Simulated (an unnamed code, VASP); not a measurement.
Si in VASP and in the unnamed code

INCAR

```
SYSTEM = Si
PREC = Accurate ; ENCUT = 520
EDIFF = 1E-6 ; ISMEAR = 0
SIGMA = 0.05 ; LREAL = .FALSE.
LASPH = .TRUE. ; NELM = 100
ALGO = Normal ; ISIF = 2
LWAVE = .FALSE. ; LCHARG = .FALSE.
GGA = CA ; NBANDS = 11
```

The input KPOINTS:

```
Automatic mesh
0
G
  12 12 12
  0 0 0
```

POSCAR

```
Si
1.0
    0.0000000000      2.7278069303      2.7953269038
    2.5792629886      0.0000000000      2.7953269038
    2.5792629886      2.7278069303      0.0000000000
Si
2
Direct
    0.5000000000      0.5000000000      0.5000000000
    0.7500000000      0.7500000000      0.7500000000
```

Input for the unnamed code:

```yaml
crystal:
  lattice:
    - [0.0, 2.7278069303, 2.7953269038]
    - [2.5792629886, 0.0, 2.7953269038]
    - [2.5792629886, 2.7278069303, 0.0]
  atoms:
    - { symbol: Si, position: [0.5, 0.5, 0.5] }
    - { symbol: Si, position: [0.75, 0.75, 0.75] }
basis:
  ecutwfc: 420
kpoints:
  mp_grid: { grid: [12, 12, 12] }
hamiltonian:
  xc: lda
  pseudopotentials: { kind: paw, paw: { folder: soft_1 } }
scf:
  occupations: { method: gaussian, width: 0.05 }
output:
  forces: true
  stress: true
  eigenvalues: true
```

Change from the starting cell: strain +e along x and -e along y -0.0275, strain +e along z and -e/2 along x and y +0.0350.

Alike in both runs: task single point; functional LDA; k mesh 12 × 12 × 12; occupations gaussian, width 0.05 eV; no spin polarisation.

|  | VASP | unnamed code |
| --- | --- | --- |
| version | VASP 6.6.1 | unnamed code |
| potentials or method | VASP PAW LDA potentials, release 64 (Si), cutoff 520 eV | scalar-relativistic, plane waves, PAW |
| valence electrons in the cell | 8 | 8 |

```tsv
	VASP	unnamed code	unnamed code less VASP
gap on the k mesh at the Fermi level (eV)	none	none	-
pressure (GPa)	0.0	0.0	-0.06
traceless stress, the component that is largest in VASP (GPa)	3.84	3.84	+0.001
```

LDA's correlation is that of Perdew and Zunger in VASP and of Perdew and Wang (1992) in the unnamed code. A gap of «none» marks a metal or a gap that the smearing closes.

Run times:

|  | VASP | unnamed code |
| --- | --- | --- |
| wall time | not given | 1.9 s |
| run on | 1 core | 1 thread |
| processor | Intel Xeon Platinum 8259CL (Skylake/Cascade Lake) | AMD EPYC 9R45 (Zen 5) |
| launch command | `mpirun -np 1 vasp_std > vasp.out` | `dft run input.yaml --threads 1 --pin off --max-ram 2048MiB --backend cpu --events-out ev --progress --plain --runs-dir out` |

Each time is that of a single run on a host shared with other jobs, which can slow it. A time includes anything else that the run computed. The unnamed code was a development build.
